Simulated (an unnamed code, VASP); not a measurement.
**One calculation of I, two programs**

The input INCAR:

```
ALGO = Normal
EDIFF = 1E-6
EDIFFG = -0.04
ENCUT = 600
GGA = PE
IBRION = 2
ISIF = 3
ISMEAR = 0
LASPH = True
LCHARG = False
LREAL = False
LWAVE = False
NELM = 60
NSW = 90
PREC = Accurate
SIGMA = 0.1
```

The input KPOINTS:

```
k-points
0
Gamma
  4 4 2
```

File POSCAR:

```
I
1.0
    5.5724642163      0.0000000000      0.0000000000
    0.0000000000      5.5724642163      0.0000000000
    0.0000000000      0.0000000000      7.4821510214
I
4
Direct
    0.0000000000      0.2500000000      0.6666700000
    0.0000000000      0.7500000000      0.6666700000
    0.2500000000      0.0000000000      0.3333300000
    0.7500000000      0.0000000000      0.3333300000
```

Input for the unnamed code:

```yaml
crystal:
  lattice:
    - [5.5724642163, 0.0, 0.0]
    - [0.0, 5.5724642163, 0.0]
    - [0.0, 0.0, 7.4821510214]
  atoms:
    - { symbol: I, position: [0.0, 0.25, 0.66667] }
    - { symbol: I, position: [0.0, 0.75, 0.66667] }
    - { symbol: I, position: [0.25, 0.0, 0.33333] }
    - { symbol: I, position: [0.75, 0.0, 0.33333] }
basis:
  ecutwfc: 420
kpoints:
  mp_grid: { grid: [4, 4, 2] }
hamiltonian:
  xc: pbe
scf:
  occupations: { method: gaussian, width: 0.1 }
  lower_state_search: "off"
output:
  forces: true
  stress: true
  eigenvalues: true
relax:
  adjacent_minimum: "off"
  f_tol: 0.04
  max_steps: 70
  cell: { stress_tol: 0.4 }
```

Alike in both runs: task relaxation of cell and atoms; functional PBE; k mesh 4 × 4 × 2; occupations gaussian, width 0.1 eV; no spin polarisation.

|  | VASP | unnamed code |
| --- | --- | --- |
| version | VASP 6.6.1 | unnamed code |
| potentials or method | VASP PAW PBE potentials, release 64 (I), cutoff 600 eV | scalar-relativistic, plane waves, PAW |
| valence electrons in the cell | 28 | 68 |

```csv
,VASP,unnamed code,unnamed code less VASP
"gap on the k mesh at the Fermi level, each at its own relaxed structure (eV)",none,none,-
relaxed volume (Å³/atom),90.32,70.56,-19.759
relaxed cell length with the largest relative difference (Å),10.438,8.184,-2.2542
```

A gap of «none» marks a metal or a gap that the smearing closes. One of these differences is far larger than is usual between the two programs; its cause wasn't traced. VASP's potentials hold 28 valence electrons a cell and the unnamed code's 68, so a difference there can come from the potentials and not from the codes.

The k mesh is coarse, so the values compare programs but aren't converged. Neither program's run includes spin-orbit coupling. Noted on VASP's run: the volume moved by over 15 %.
